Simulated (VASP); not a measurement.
# NaAlO3 (Pm-3m) in VASP: single point with LDA

Aim: the single point of NaAlO3 with LDA.

Program: VASP 6.6.1. These are calculated values, not measurements. Logs are shortened: lines on timing, memory, paths and dates and some standing lists are left out, and cuts for length are marked.

## (1) The cell of the first run

It takes space group Pm-3m (No. 221, cubic). Conventional cell: a = 3.754 Å, b = 3.754 Å, c = 3.754 Å, α = 90.00°, β = 90.00°, γ = 90.00°. Na (site symmetry m-3m) has 12 O at 2.65 Å and 8 Al at 3.25 Å within 3.5 Å. Within 2.5 Å of Al (site symmetry m-3m) lie 6 O at 1.88 Å. O (site symmetry 4/mmm) has 2 Al at 1.88 Å within 2.5 Å.

## (2) Single point, LDA

File INCAR:

```
  PREC = Accurate
  ENCUT = 600
  EDIFF = 1E-6
  ISMEAR = 1
  SIGMA = 0.1
  LREAL = False
  LASPH = True
  NELM = 120
  ALGO = Normal
  ISIF = 2
  LWAVE = False
  LCHARG = False
  GGA = CA
  NBANDS = 22
  GGA_COMPAT = False
```

File KPOINTS:

```
Automatic mesh
0
Gamma
  7 7 7
```

File POSCAR:

```
NaAlO3
1.0
    3.7543800000      0.0000000000      0.0000000000
    0.0000000000      3.7543800000      0.0000000000
    0.0000000000      0.0000000000      3.7543800000
Na Al O
1 1 3
Direct
    0.0000000000      0.0000000000      0.0000000000
    0.5000000000      0.5000000000      0.5000000000
    0.5000000000      0.5000000000      0.0000000000
    0.5000000000      0.0000000000      0.5000000000
    0.0000000000      0.5000000000      0.5000000000
```

Potentials or basis: VASP PAW LDA potentials, release 64 (Na_pv, Al, O).

Command:

```
> cat potpaw_LDA.64/Na_pv/POTCAR potpaw_LDA.64/Al/POTCAR potpaw_LDA.64/O/POTCAR > POTCAR
> mpirun -np 1 vasp_std > vasp.out
```

OUTCAR:

```text
PREC = Accurate
   ENCUT = 600
   EDIFF = 1E-6
   ISMEAR = 1
   LREAL = False
   LASPH = True
   NELM = 120
   ISIF = 2
   GGA = CA

 ion  position               nearest neighbor table
   1  0.000  0.000  0.000-
   2  0.500  0.500  0.500-   3 1.88   4 1.88   5 1.88   3 1.88   4 1.88   5 1.88
   3  0.500  0.500  0.000-   2 1.88   2 1.88
   4  0.500  0.000  0.500-   2 1.88   2 1.88
   5  0.000  0.500  0.500-   2 1.88   2 1.88

  LATTYP: Found a simple cubic cell.
 ALAT       =     3.7543800000

  Lattice vectors:

 A1 = (   3.7543800000,   0.0000000000,   0.0000000000)
 A2 = (   0.0000000000,   3.7543800000,   0.0000000000)
 A3 = (   0.0000000000,   0.0000000000,   3.7543800000)

Analysis of symmetry for initial positions (statically):
=====================================================================
 Subroutine PRICEL returns:
 Original cell was already a primitive cell.

 Routine SETGRP: Setting up the symmetry group for a
 simple cubic supercell.

 Subroutine GETGRP returns: Found 48 space group operations
 (whereof 48 operations were pure point group operations)
 out of a pool of 48 trial point group operations.

The static configuration has the point symmetry O_h .

Analysis of symmetry for dynamics (positions and initial velocities):
=====================================================================
 Subroutine PRICEL returns:
 Original cell was already a primitive cell.

 Routine SETGRP: Setting up the symmetry group for a
 simple cubic supercell.

 Subroutine GETGRP returns: Found 48 space group operations
 (whereof 48 operations were pure point group operations)
 out of a pool of 48 trial point group operations.

The dynamic configuration has the point symmetry O_h .

 Subroutine INISYM returns: Found 48 space group operations
 (whereof 48 operations are pure point group operations),
 and found     1 'primitive' translations

----------------------------------------------------------------------------------------

                                     Primitive cell

  volume of cell :      52.9194

  direct lattice vectors                    reciprocal lattice vectors
     3.754380000  0.000000000  0.000000000     0.266355563  0.000000000  0.000000000
     0.000000000  3.754380000  0.000000000     0.000000000  0.266355563  0.000000000
[... 86 lines left out ...]
   EDIFF  = 0.1E-05   stopping-criterion for ELM
   LREAL  =      F    real-space projection
   EDIFFG = 0.1E-04   stopping-criterion for IOM
   NSW    =      0    number of steps for IOM
   IBRION =     -1    ionic relax: 0-MD 1-quasi-New 2-CG
   NFREE  =      0    steps in history (QN), initial steepest desc. (CG)
   ISIF   =      2    stress and relaxation
   ISYM   =      2    0-nonsym 1-usesym 2-fastsym
   POTIM  = 0.5000    time-step for ionic-motion
   TEBEG  =    0.0;   TEEND  =   0.0 temperature during run
   PSTRESS=    0.0 pullay stress
   NELECT =      28.0000    total number of electrons
   NUPDOWN=      -1.0000    fix difference up-down
   EMIN   =  10.00;   EMAX   =-10.00  energy-range for DOS
   EFERMI =   0.00;   METHOD = LEGACY
   ISMEAR =     1;   SIGMA  =   0.10  broadening in eV -4-tet -1-fermi 0-gaus
   EFERMI_NEDOS =   21; number of points for ismear=-14 and -15
   IALGO  =     38    algorithm
   IMIX   =      4    mixing-type and parameters
     AMIX     =   0.40;   BMIX     =  1.00
     AMIX_MAG =   1.60;   BMIX_MAG =  1.00
  volume/ion in A,a.u.               =      10.58        71.42
  Fermi-wavevector in a.u.,A,eV,Ry     =   1.324106  2.502197 23.854490  1.753256
  Thomas-Fermi vector in A             =   2.453665
   LORBIT       =      0    0 simple, 1 ext, 2 COOP (PROOUT), +10 PAW based schemes
   GGA     = CA    functional components
   LHFCALC =     F    Hartree Fock is set to
   AEXX    =    0.0000 exact exchange contribution
   IVDW    =     0    specifies the selected vdW correction
   LEPSILON=     F    determine dielectric tensor
   LRPA    =     F    only Hartree local field effects (RPA)
 non-spin polarized calculation
 Methfessel and Paxton  Order N= 1 SIGMA  =   0.10
  energy-cutoff  :      600.00
  volume of cell :       52.92
 maximum number of plane-waves:      1791
 NGX is ok and might be reduce to    30

 number of electron      27.9999997 magnetization

 Free energy of the ion-electron system (eV)
  ---------------------------------------------------
  ext. energy  EPLUGINS =         0.00000000
  ---------------------------------------------------
  free energy    TOTEN  =       -31.48259870 eV

  energy without entropy =      -31.48814287  energy(sigma->0) =      -31.48444675

 E-fermi :   1.6396     XC(G=0): -10.9577

 val. band max:        1.6149579225   @ k =   0.0000   0.0000   0.0000
 cond. band min:       1.8205529650   @ k =   0.4286   0.2857   0.2857
 fundamental gap:      0.2055950425
 Fermi energy:         1.6396447844

 k-point     1 :       0.0000    0.0000    0.0000
  band No.  band energies     occupation
      1     -18.9378      2.00000
      2     -18.9378      2.00000
      3     -18.9378      2.00000
      4     -16.0220      2.00000
      5     -13.6185      2.00000
      6     -13.6185      2.00000
[... 489 lines left out ...]
     21      15.6026      0.00000
     22      15.6026      0.00000

------------------------ aborting loop because EDIFF is reached ----------------------------------------

  FORCE on cell =-STRESS in cart. coord.  units (eV):
  Direction    XX          YY          ZZ          XY          YZ          ZX
  --------------------------------------------------------------------------------------
  -------------------------------------------------------------------------------------
  Total       -3.4106633     -3.4106633     -3.4106633     -0.0000000      0.0000000      0.0000000
  in kB     -103.2606250   -103.2606250   -103.2606250     -0.0000000      0.0000000      0.0000000
  external PRESSURE =    -103.2606250 kB  Pullay stress =       0.0000000 kB

 VOLUME and BASIS-vectors are now :
 -----------------------------------------------------------------------------
  energy-cutoff  :      600.00
  volume of cell :       52.92
      direct lattice vectors                 reciprocal lattice vectors
     3.754380000  0.000000000  0.000000000     0.266355563  0.000000000  0.000000000
     0.000000000  3.754380000  0.000000000     0.000000000  0.266355563  0.000000000
     0.000000000  0.000000000  3.754380000     0.000000000  0.000000000  0.266355563

 POSITION                                       TOTAL-FORCE (eV/Angst)
 -----------------------------------------------------------------------------------
      0.00000      0.00000      0.00000         0.000000      0.000000      0.000000
      1.87719      1.87719      1.87719         0.000000      0.000000      0.000000
      1.87719      1.87719      0.00000         0.000000      0.000000      0.000000
      1.87719      0.00000      1.87719         0.000000      0.000000      0.000000
      0.00000      1.87719      1.87719         0.000000      0.000000      0.000000
 -----------------------------------------------------------------------------------
    total drift:                                0.000000      0.000000     -0.000000

  FREE ENERGIE OF THE ION-ELECTRON SYSTEM (eV)
  ---------------------------------------------------
  free  energy   TOTEN  =       -31.4825986967 eV

  energy  without entropy=      -31.4881428682  energy(sigma->0) =      -31.48444675
```

Run time: 19 s. Hardware: 1 thread of Intel Xeon 8481C, shared host; peak memory 0.15 GiB.

Results:

| Item | Value |
| --- | --- |
| Free energy | -31.4826 eV |
| Pressure | -10.3 GPa |
| Band gap on the k mesh | zero (bands 14 and 15 overlap by 0.90 eV) |

Levels at points of the mesh, in eV from the Fermi level:
| k point | band 10 | band 11 | band 12 | band 13 | band 14 | band 15 | band 16 | band 17 | band 18 | band 19 |
| --- | --- | --- | --- | --- | --- | --- | --- | --- | --- | --- |
| (0.00, 0.00, 0.00) | -0.39 | -0.39 | -0.39 | -0.02 | -0.02 | -0.02 | 6.47 | 8.95 | 12.50 | 12.50 |

Caveat: the cell stands under tension.

The gap in the log of VASP goes by the Fermi energy; the results here count the filled bands.